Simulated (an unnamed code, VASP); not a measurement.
# One calculation of Al2Cu, two programs

```
CELL_PARAMETERS angstrom
4.08803 0.00000 0.00000
0.00000 4.08803 0.00000
0.00000 0.00000 2.85133
ATOMIC_POSITIONS crystal
Al 0.50000 0.00000 0.50000
Al 0.00000 0.50000 0.50000
Cu 0.97405 0.97405 0.94739
```

Alike in both runs: task single point; functional r2SCAN; k mesh 12 × 12 × 16; occupations gaussian, width 0.15 eV; no spin polarisation.

```csv
,VASP,unnamed code
version,VASP 6.6.1,unnamed code
potentials or method,"VASP PAW PBE potentials, release 64 (Al, Cu)","scalar-relativistic, plane waves, PAW"
plane-wave cutoff (eV),520,500
valence electrons in the cell,17,25
```

The unnamed code gave:

* gap on the k mesh at the Fermi level (eV): none
* pressure (GPa): 1.7
* traceless stress, the component that is largest in VASP (GPa): 1.21
* rms of the force components (eV/Å): 0.682

Q: Which values does VASP return?

A: gap on the k mesh at the Fermi level (eV): none; pressure (GPa): 1.5; traceless stress, the component that is largest in VASP (GPa): 1.22; rms of the force components (eV/Å): 0.683.

VASP's potentials were made for PBE, not for r2SCAN. Atom by atom the forces differ by 0.002 eV/Å (rms over components). A gap of «none» marks a metal or a gap that the smearing closes. VASP's potentials hold 17 valence electrons a cell and the unnamed code's 25, so a difference there can come from the potentials and not from the codes.

Time and hardware:

|  | VASP | unnamed code |
| --- | --- | --- |
| wall time | not given | 14 s |
| run on | 1 core | 2 threads |
| processor | Intel Xeon 6975P-C (Granite Rapids) | AMD EPYC 9R45 (Zen 5) |
| launch command | `mpirun -np 1 vasp_std > vasp.out` | `dft run input.yaml --threads 2 --pin off --max-ram 5120MiB --backend cpu --events-out ev --progress --plain --runs-dir out` |

Each run was timed once on a host shared with other jobs, which can slow it. A time includes anything else that the run computed. The unnamed code was a development build. These times show the scale of the cost.
